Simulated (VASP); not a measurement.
# Te2Mo in VASP: further runs, part 2 of 3

VASP 6.6.1. Earlier steps stand in the parts before.

**4. Single point, PBE**

INCAR

```
SYSTEM = Te2Mo
ALGO = Normal
DIPOL = 0.5 0.5 0.285
EDIFF = 1E-6
ENCUT = 400
GGA = PE
GGA_COMPAT = .False.
IDIPOL = 3
ISIF = 2
ISMEAR = -1
LASPH = .True.
LCHARG = .False.
LDIPOL = .True.
LREAL = .False.
LWAVE = .False.
NBANDS = 20
NELM = 120
NELMDL = -8
PREC = Accurate
SIGMA = 0.05
```

KPOINTS

```
k-points
0
Gamma
  6 6 1
  0 0 0
```

POSCAR

```
Te2Mo
1.0
    3.5613614769      0.0000000000      0.0000000000
   -1.7806807384      3.0842295110      0.0000000000
    0.0000000000      0.0000000000     31.5341825584
Mo Te
1 2
Direct
    0.3333333333      0.6666666667      0.2854045759
    0.6666666667      0.3333333333      0.3421377290
    0.6666666667      0.3333333333      0.2286714228
```

Potentials or basis: VASP PAW PBE potentials, release 64 (Mo_sv, Te).

On the command line:

```bash
$ cat potpaw_PBE.64/Mo_sv/POTCAR potpaw_PBE.64/Te/POTCAR > POTCAR
$ mpirun -np 1 vasp_std > vasp.out
```

OUTCAR:

```text
SYSTEM = Te2Mo
   EDIFF = 1E-6
   ENCUT = 400
   GGA = PE
   ISIF = 2
   ISMEAR = -1
   LASPH = .True.
   LREAL = .False.
   NELM = 120
   NELMDL = -8
   PREC = Accurate

 ion  position               nearest neighbor table
   1  0.333  0.667  0.285-   2 2.73   3 2.73   2 2.73   3 2.73   2 2.73   3 2.73
   2  0.667  0.333  0.342-   1 2.73   1 2.73   1 2.73   3 3.58
   3  0.667  0.333  0.229-   1 2.73   1 2.73   1 2.73   2 3.58

  LATTYP: Found a hexagonal cell.
 ALAT       =     3.5613614769
 C/A-ratio  =     8.8545301461

  Lattice vectors:

 A1 = (   3.5613614769,   0.0000000000,   0.0000000000)
 A2 = (  -1.7806807384,   3.0842295110,   0.0000000000)
 A3 = (   0.0000000000,   0.0000000000,  31.5341825584)

Analysis of symmetry for initial positions (statically):
=====================================================================
 Subroutine PRICEL returns:
 Original cell was already a primitive cell.

 Routine SETGRP: Setting up the symmetry group for a
 hexagonal supercell.

 Subroutine GETGRP returns: Found 12 space group operations
 (whereof  6 operations were pure point group operations)
 out of a pool of 24 trial point group operations.

The static configuration has the point symmetry C_3v.
 The point group associated with its full space group is D_3h.

Analysis of symmetry for dynamics (positions and initial velocities):
=====================================================================
 Subroutine PRICEL returns:
 Original cell was already a primitive cell.

 Routine SETGRP: Setting up the symmetry group for a
 hexagonal supercell.

 Subroutine GETGRP returns: Found 12 space group operations
 (whereof  6 operations were pure point group operations)
 out of a pool of 24 trial point group operations.

The dynamic configuration has the point symmetry C_3v.
 The point group associated with its full space group is D_3h.

 Subroutine INISYM returns: Found 12 space group operations
 (whereof  6 operations are pure point group operations),
 and found     1 'primitive' translations

----------------------------------------------------------------------------------------

                                     Primitive cell

  volume of cell :     346.3732

  direct lattice vectors                    reciprocal lattice vectors
     3.561361477  0.000000000  0.000000000     0.280791491  0.162115043  0.000000000
    -1.780680738  3.084229511  0.000000000     0.000000000  0.324230086  0.000000000
     0.000000000  0.000000000 31.534182558     0.000000000  0.000000000  0.031711620

  length of vectors
     3.561361477  3.561361477 31.534182558     0.324230086  0.324230086  0.031711620

  position of ions in fractional coordinates (direct lattice)
     0.333333333  0.666666667  0.285404576
     0.666666667  0.333333333  0.342137729
     0.666666667  0.333333333  0.228671423

  ion indices of the primitive-cell ions
   primitive index   ion index
                 1           1
                 2           2
                 3           3

----------------------------------------------------------------------------------------

 KPOINTS: k-points

Automatic generation of k-mesh.
[... 23 lines left out ...]
  0.000000  0.000000  0.000000      1.000000
  0.166667  0.000000  0.000000      6.000000
  0.333333  0.000000  0.000000      6.000000
  0.500000  0.000000  0.000000      3.000000
  0.166667  0.166667  0.000000      6.000000
  0.333333  0.166667  0.000000     12.000000
  0.333333  0.333333  0.000000      2.000000
   k-points           NKPTS =      7   k-points in BZ     NKDIM =      7   number of bands    NBANDS=     20
   number of dos      NEDOS =    301   number of ions     NIONS =      3
   total plane-waves  NPLWV = 120960
   dimension x,y,z NGX =    24 NGY =   24 NGZ =  210
   dimension x,y,z NGXF=    48 NGYF=   48 NGZF=  420
   ions per type =               1   2
   NGX,Y,Z   is equivalent  to a cutoff of  11.20, 11.20, 11.07 a.u.
   NGXF,Y,Z  is equivalent  to a cutoff of  22.41, 22.41, 22.14 a.u.
 SYSTEM =  Te2Mo
   PREC   = accura    normal or accurate (medium, high low for compatibility)
   ISTART =      0    job   : 0-new  1-cont  2-samecut
   ICHARG =      2    charge: 1-file 2-atom 10-const
   ISPIN  =      1    spin polarized calculation?
   LNONCOLLINEAR =      F non collinear calculations
   LSORBIT =      F    spin-orbit coupling
   LASPH  =      T    aspherical Exc in radial PAW
   ENCUT  =  400.0 eV  29.40 Ry    5.42 a.u.   5.81  5.81 51.42*2*pi/ulx,y,z
   NELM   =    120;   NELMIN=  2; NELMDL= -8     # of ELM steps
   EDIFF  = 0.1E-05   stopping-criterion for ELM
   LREAL  =      F    real-space projection
   EDIFFG = 0.1E-04   stopping-criterion for IOM
   NSW    =      0    number of steps for IOM
   IBRION =     -1    ionic relax: 0-MD 1-quasi-New 2-CG
   NFREE  =      0    steps in history (QN), initial steepest desc. (CG)
   ISIF   =      2    stress and relaxation
   ISYM   =      2    0-nonsym 1-usesym 2-fastsym
   POTIM  = 0.5000    time-step for ionic-motion
   TEBEG  =    0.0;   TEEND  =   0.0 temperature during run
   PSTRESS=    0.0 pullay stress
   NELECT =      26.0000    total number of electrons
   NUPDOWN=      -1.0000    fix difference up-down
   EMIN   =  10.00;   EMAX   =-10.00  energy-range for DOS
   EFERMI =   0.00;   METHOD = LEGACY
   ISMEAR =    -1;   SIGMA  =   0.05  broadening in eV -4-tet -1-fermi 0-gaus
   EFERMI_NEDOS =   21; number of points for ismear=-14 and -15
   IALGO  =     38    algorithm
   IMIX   =      4    mixing-type and parameters
     AMIX     =   0.40;   BMIX     =  1.00
     AMIX_MAG =   1.60;   BMIX_MAG =  1.00
  volume/ion in A,a.u.               =     115.46       779.15
  Fermi-wavevector in a.u.,A,eV,Ry     =   0.690586  1.305019  6.488743  0.476909
  Thomas-Fermi vector in A             =   1.771996
   LORBIT       =      0    0 simple, 1 ext, 2 COOP (PROOUT), +10 PAW based schemes
   GGA     = PE    functional components
   LHFCALC =     F    Hartree Fock is set to
   AEXX    =    0.0000 exact exchange contribution
   IVDW    =     0    specifies the selected vdW correction
   LEPSILON=     F    determine dielectric tensor
   LRPA    =     F    only Hartree local field effects (RPA)
 non-spin polarized calculation
  energy-cutoff  :      400.00
  volume of cell :      346.37
 maximum number of plane-waves:      6320
 NGX is ok and might be reduce to    24
   NGX = 11   NGY = 11   NGZ =103

 dipolmoment           0.000000      0.000000     -0.000012 electrons x Angstroem

 number of electron      25.9999999 magnetization

 dipolmoment           0.000000      0.000000      0.000007 electrons x Angstroem

 Free energy of the ion-electron system (eV)
  ---------------------------------------------------
  ext. energy  EPLUGINS =         0.00000000
  ---------------------------------------------------
  free energy    TOTEN  =       -18.01633843 eV

  energy without entropy =      -18.01633462  energy(sigma->0) =      -18.01633653

 E-fermi :  -1.6127     XC(G=0):  -2.6680

 val. band max:       -2.1344579048   @ k =   0.3333   0.3333   0.0000
 cond. band min:      -1.0912310609   @ k =   0.3333   0.3333   0.0000
 fundamental gap:      1.0432268439
 Fermi energy:        -1.6126560520

 k-point     1 :       0.0000    0.0000    0.0000
  band No.  band energies     occupation
      1     -62.7974      2.00000
      2     -36.9468      2.00000
      3     -36.8509      2.00000
      4     -36.8509      2.00000
      5     -14.6679      2.00000
      6     -13.6827      2.00000
[... 150 lines left out ...]
     19       3.0695      0.00000
     20       5.2364      0.00000

------------------------ aborting loop because EDIFF is reached ----------------------------------------

 vacuum level on the upper side and lower side of the slab       (xc-potential included)        -0.006        -0.006

  FORCE on cell =-STRESS in cart. coord.  units (eV):
  Direction    XX          YY          ZZ          XY          YZ          ZX
  --------------------------------------------------------------------------------------
  -------------------------------------------------------------------------------------
  Total        0.0652274      0.0652274      0.7672459      0.0000000      0.0000000      0.0000000
  in kB        0.3017145      0.3017145      3.5489579      0.0000000      0.0000000      0.0000000
  external PRESSURE =       1.3841290 kB  Pullay stress =       0.0000000 kB

 VOLUME and BASIS-vectors are now :
 -----------------------------------------------------------------------------
  energy-cutoff  :      400.00
  volume of cell :      346.37
      direct lattice vectors                 reciprocal lattice vectors
     3.561361477  0.000000000  0.000000000     0.280791491  0.162115043  0.000000000
    -1.780680738  3.084229511  0.000000000     0.000000000  0.324230086  0.000000000
     0.000000000  0.000000000 31.534182558     0.000000000  0.000000000  0.031711620

 POSITION                                       TOTAL-FORCE (eV/Angst)
 -----------------------------------------------------------------------------------
     -0.00000      2.05615      9.00000         0.000000      0.000000      0.000000
      1.78068      1.02808     10.78903        -0.000000     -0.000000      0.245533
      1.78068      1.02808      7.21097        -0.000000     -0.000000     -0.245533
 -----------------------------------------------------------------------------------
    total drift:                                0.000001     -0.000000      0.000123

  FREE ENERGIE OF THE ION-ELECTRON SYSTEM (eV)
  ---------------------------------------------------
  free  energy   TOTEN  =       -18.0163384309 eV

  energy  without entropy=      -18.0163346196  energy(sigma->0) =      -18.01633653

 vacuum level on the upper side and lower side of the slab         2.784         2.784
```

OSZICAR:

```text
N       E                     dE             d eps       ncg     rms          rms(c)
DAV:   1     0.113198878194E+03    0.11320E+03   -0.10990E+04   392   0.764E+02
DAV:   2    -0.874834104158E+01   -0.12195E+03   -0.11947E+03   408   0.165E+02
DAV:   3    -0.184866458254E+02   -0.97383E+01   -0.96397E+01   412   0.414E+01
[... 17 lines left out ...]
DAV:  21    -0.180163119827E+02   -0.32828E-04   -0.52107E-07   288   0.182E-03    0.109E-03
DAV:  22    -0.180163290115E+02   -0.17029E-04   -0.44591E-07   256   0.163E-03    0.706E-04
DAV:  23    -0.180163357288E+02   -0.67174E-05   -0.13466E-07   248   0.976E-04    0.550E-04
DAV:  24    -0.180163376365E+02   -0.19077E-05   -0.25649E-08   204   0.526E-04    0.214E-04
DAV:  25    -0.180163384309E+02   -0.79441E-06   -0.54832E-09   192   0.289E-04
   1 F= -.18016338E+02 E0= -.18016337E+02  d E =-.381133E-05
```

stdout:

```text
POSCAR found type information on POSCAR MoTe
 POSCAR found :  2 types and       3 ions
 scaLAPACK will be used
 LDA part: xc-table for (Slater+PW92), standard interpolation
 POSCAR, INCAR and KPOINTS ok, starting setup
 FFT: planning ... GRIDC
 FFT: planning ... GRID_SOFT
 FFT: planning ... GRID
 WAVECAR not read
 entering main loop
```

Wall time 57 s (1 thread of Intel Xeon 8481C, shared host); peak memory 0.33 GiB.

Results:

- Free energy: -18.0163 eV
- Largest force: 0.246 eV/Å
- Band gap on the k mesh: 1.04 eV

Forces on the atoms (eV/Å):
```
Mo   0.000  0.000  0.000
Te   0.000  0.000  0.246
Te   0.000  0.000 -0.246
```

Caveat: spin-orbit coupling is left out, which moves the levels of the heavy elements.

**5. Single point, PBE**

INCAR

```
PREC = Accurate
ENCUT = 400
EDIFF = 1E-6
ISMEAR = 0
SIGMA = 0.01
LREAL = F
LASPH = T
NELM = 120
ALGO = Normal
ISIF = 2
LWAVE = F
LCHARG = T
LDIPOL = T
IDIPOL = 3
DIPOL = 0.5 0.5 0.285
GGA = PE
LELF = T
LVHAR = T
LVACPOTAV = T
NBANDS = 20
GGA_COMPAT = F
NELMDL = -8
```

KPOINTS

```
Automatic mesh
0
Gamma
  4 4 1
```

POSCAR is that of step 4.

On the command line:

```bash
$ cat potpaw_PBE.64/Mo_sv/POTCAR potpaw_PBE.64/Te/POTCAR > POTCAR
$ mpirun -np 1 vasp_std > vasp.out
```

It took 37 s on 1 thread of Intel Xeon 8481C, shared host; peak memory 0.33 GiB.

It converged, with:

* Free energy: -18.0647 eV
* Largest force: 0.250 eV/Å
* Band gap on the k mesh: 1.70 eV (least direct gap 1.72 eV)

Forces on the atoms (eV/Å):
```
Mo   0.000  0.000  0.000
Te   0.000  0.000  0.250
Te   0.000  0.000 -0.250
```

Levels at points of the mesh, in eV from the valence-band top:
| k point | band 9 | band 10 | band 11 | band 12 | band 13 | band 14 | band 15 | band 16 | band 17 | band 18 |
| --- | --- | --- | --- | --- | --- | --- | --- | --- | --- | --- |
| (0.00, 0.00, 0.00) | -1.38 | -1.29 | -0.58 | -0.58 | -0.06 | 3.39 | 3.39 | 3.68 | 3.68 | 4.55 |
| (0.50, 0.00, 0.00) | -2.97 | -1.98 | -1.22 | -0.38 | -0.02 | 1.70 | 2.06 | 3.64 | 4.04 | 4.30 |

Caveat: the k points lie up to 0.51 Å⁻¹ apart; spin-orbit coupling is left out, which moves the levels of the heavy elements.

(Part 2 of 3 ends here.)
